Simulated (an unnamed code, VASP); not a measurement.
## Two plane-wave programs on VZn7Se8

```
V Zn Se
1.0
     0.00000    5.66760    5.66760
     5.66760    0.00000    5.66760
     5.66760    5.66760    0.00000
V Zn Se
1 7 8
Direct
  0.00000 0.00000 0.00000
  0.99927 0.99927 0.50073
  0.99927 0.50073 0.99927
  0.99927 0.50073 0.50073
  0.50073 0.99927 0.99927
  0.50073 0.99927 0.50073
  0.50073 0.50073 0.99927
  0.50000 0.50000 0.50000
  0.12700 0.12700 0.12700
  0.12700 0.12700 0.61901
  0.12700 0.61901 0.12700
  0.12536 0.62488 0.62488
  0.61901 0.12700 0.12700
  0.62488 0.12536 0.62488
  0.62488 0.62488 0.12536
  0.62488 0.62488 0.62488
```

Alike in both runs: task single point; functional PBEsol; k mesh 3 × 3 × 3; occupations gaussian, width 0.05 eV; collinear spin; Hubbard terms V d U = 3.0 eV.

|  | VASP | unnamed code |
| --- | --- | --- |
| version | VASP 6.6.1 | unnamed code |
| potentials or method | VASP PAW PBE potentials, release 64 (V_sv, Zn, Se) | scalar-relativistic, plane waves, PAW |
| plane-wave cutoff (eV) | 520 | 420 |
| valence electrons in the cell | 145 | 225 |

```tsv
	VASP	unnamed code	unnamed code less VASP
pressure (GPa)	0.2	0.2	-0.02
traceless stress, the component that is largest in VASP (GPa)	0.00	0.23	+0.231
rms of the force components (eV/Å)	0.004	0.124	+0.1199
net moment per atom (μB)	0.18	0.19	+0.005
size of the moment on the site where the two differ most (μB)	2.59	2.40	-0.189
```

VASP's potentials were made for PBE, not for PBEsol. Site moments also hang on the region over which each program counts them. The programs project onto different local orbitals, so the same U acts differently, and such runs can settle in different states. Atom by atom the forces differ by 0.125 eV/Å (rms over components). VASP's potentials hold 145 valence electrons a cell and the unnamed code's 225, so a difference there can come from the potentials and not from the codes. The unnamed code's warnings: specified occupation not kept, symmetry narrowed by occupation matrices.

How long it took:

|  | VASP | unnamed code |
| --- | --- | --- |
| wall time | not given | 5.9 min |
| run on | 1 core | 4 threads |
| processor | Intel Xeon 8259CL | Intel Xeon at 2.7 GHz |
| launch command | `mpirun -np 1 vasp_std > vasp.out` | `dft run input.yaml --threads 4 --pin off --max-ram 8192MiB --backend cpu --events-out ev --progress --plain --runs-dir out` |

Each time is that of a single run on a host shared with other jobs, which can slow it. A run may also have computed things that aren't shown. The unnamed code was a development build.
